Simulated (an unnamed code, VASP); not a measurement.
TaN in VASP and in the unnamed code

File INCAR:

```
SYSTEM = TaN
PREC = Accurate
ENCUT = 700
EDIFF = 1E-7
ISMEAR = 0
SIGMA = 0.1
LREAL = .FALSE.
LASPH = .TRUE.
NELM = 120
ALGO = Normal
ISIF = 3
LWAVE = .FALSE.
LCHARG = .FALSE.
GGA = CA
IBRION = 2
NSW = 70
EDIFFG = -0.005
GGA_COMPAT = .FALSE.
NELMIN = 4
```

The input KPOINTS:

```
regular mesh
0
G
  16 16 16
  0 0 0
```

The input POSCAR:

```
TaN
1.0
    0.0000000000      2.2086347751      2.2086347751
    2.2086347751      0.0000000000      2.2086347751
    2.2086347751      2.2086347751      0.0000000000
Ta N
1 1
Direct
    0.5000000000      0.5000000000      0.5000000000
    0.0000000000      0.0000000000      0.0000000000
```

Input for the unnamed code:

```yaml
crystal:
  lattice:
    - [0.0, 2.208634778, 2.208634778]
    - [2.208634778, 0.0, 2.208634778]
    - [2.208634778, 2.208634778, 0.0]
  atoms:
    - { symbol: Ta, position: [0.5, 0.5, 0.5] }
    - { symbol: "N", position: [0.0, 0.0, 0.0] }
basis:
  ecutwfc: 420
kpoints:
  mp_grid: { grid: [16, 16, 16] }
hamiltonian:
  xc: lda
scf:
  occupations: { method: gaussian, width: 0.1 }
output:
  forces: true
  stress: true
  eigenvalues: true
relax:
  adjacent_minimum: "off"
  f_tol: 0.005
  max_steps: 50
  cell: { stress_tol: 0.05 }
```

Alike in both runs: task relaxation of cell and atoms; functional LDA; k mesh 16 × 16 × 16; occupations gaussian, width 0.1 eV; no spin polarisation.

```csv
,VASP,unnamed code
version,VASP 6.6.1,unnamed code
potentials or method,"VASP PAW LDA potentials, release 64 (Ta_sv_GW, N)","scalar-relativistic, plane waves, PAW"
plane-wave cutoff (eV),700,420
valence electrons in the cell,18,18
```

The unnamed code gave:

| Quantity | Value |
| --- | --- |
| gap on the k mesh at the Fermi level, each at its own relaxed structure (eV) | none |
| relaxed volume (Å³/atom) | 10.28 |
| relaxed length of the cell vector where the two differ most in proportion (Å) | 3.075 |

Q: Estimate VASP's values.

A: gap on the k mesh at the Fermi level, each at its own relaxed structure (eV): none; relaxed volume (Å³/atom): 10.31; relaxed length of the cell vector where the two differ most in proportion (Å): 3.078.

LDA's correlation is that of Perdew and Zunger in VASP and of Perdew and Wang (1992) in the unnamed code. A gap of «none» marks a metal or a gap that the smearing closes.

Neither program's run includes spin-orbit coupling.

How long it took:

- unnamed code: 17 s of wall time on 1 thread of an Arm Neoverse V2, started by `dft run input.yaml --threads 1 --pin off --max-ram 2560MiB --backend cpu --events-out ev --progress --plain --runs-dir out`.

Each run was timed once on a host shared with other jobs, which can slow it. The unnamed code's time covers its whole relaxation, of 7 steps. The unnamed code was a development build.
